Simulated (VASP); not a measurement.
Wanted: the native input for a VASP 6.6.1 run.

```
Task                   : single point
Functional             : PBE
Potentials or basis    : VASP PAW PBE potentials, release 64 (Mn_pv)
Cutoff                 : 520 eV
k mesh                 : 27 × 27 × 27
Occupations            : fermi-dirac, width 0.0612256 eV
Spin                   : no spin polarisation
Dipole correction      : no
Further INCAR settings : ALGO = Normal; EDIFF = 1e-06; NBANDS = 12
```

The structure of Mn lies in POSCAR:

```
Mn
1.0
    0.0000000000      1.7518864012      1.7518864012
    1.7518864012      0.0000000000      1.7518864012
    1.7518864012      1.7518864012      0.0000000000
Mn
1
Direct
    0.0000000000      0.0000000000      0.0000000000
```

The input as run:

INCAR

```
SYSTEM = Mn
PREC = Accurate
ENCUT = 520
EDIFF = 1E-6
ISMEAR = -1
SIGMA = 0.06122561905347299
LREAL = .FALSE.
LASPH = .TRUE.
NELM = 60
ALGO = Normal
ISIF = 2
LWAVE = .FALSE.
LCHARG = .FALSE.
GGA = PE
NBANDS = 12
```

KPOINTS

```
Automatic mesh
0
G
  27 27 27
  0 0 0
```

Potentials or basis: VASP PAW PBE potentials, release 64 (Mn_pv).

Launch:

```console
$ cat potpaw_PBE.64/Mn_pv/POTCAR > POTCAR
$ mpirun -np 1 vasp_std > vasp.out
```

Results of the run:

```yaml
Pressure: -0.3 GPa
```

Caveat: the run has no spin polarisation.

Wall time 55 s on 1 thread of Intel(R) Xeon(R) Platinum 8259CL CPU @ 2.50GHz (Skylake/Cascade Lake) (shared host), peak memory 0.18 GiB.
